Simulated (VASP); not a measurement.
## TaRh3: single point with LDA

TaRh3:

```
Ta Rh
1.0
     3.79564    0.00000    0.00000
     0.00000    3.79564    0.00000
     0.00000    0.00000    3.79564
Ta Rh
1 3
Direct
  0.00000 0.00000 0.00000
  0.00000 0.50000 0.50000
  0.50000 0.00000 0.50000
  0.50000 0.50000 0.00000
```

```json
{
  "Program": "VASP 6.6.1",
  "Task": "single point",
  "Functional": "LDA",
  "Potentials or basis": "VASP PAW LDA potentials, release 64 (Ta_pv, Rh_pv)",
  "Cutoff": "520 eV",
  "k mesh": "12 × 12 × 12",
  "Occupations": "fermi-dirac, width 0.15 eV",
  "Spin": "no spin polarisation"
}
```

```
Pressure               : 7.8 GPa
Band gap on the k mesh : zero (bands 28 and 29 overlap by 2.17 eV)
```

Levels at points of the mesh, in eV from the Fermi level:
| k point | band 26 | band 27 | band 28 | band 29 | band 30 | band 31 |
| --- | --- | --- | --- | --- | --- | --- |
| (0.00, 0.00, 0.00) | 1.07 | 1.07 | 1.07 | 3.35 | 3.35 | 3.50 |
| (0.50, 0.00, 0.00) | -1.54 | -1.41 | -0.22 | 0.73 | 0.73 | 1.07 |
| (0.50, 0.50, 0.00) | -1.91 | -1.91 | -1.31 | -1.10 | 1.41 | 1.41 |
| (0.50, 0.50, 0.50) | 0.59 | 0.59 | 0.66 | 0.97 | 0.97 | 0.97 |

Wall time 2.4 min on 1 thread of Intel(R) Xeon(R) 6975P-C (Granite Rapids), with other jobs on the host, peak memory 0.24 GiB.

Caveat: the cell stands under pressure; spin-orbit coupling is left out, which moves the levels of the heavy elements.
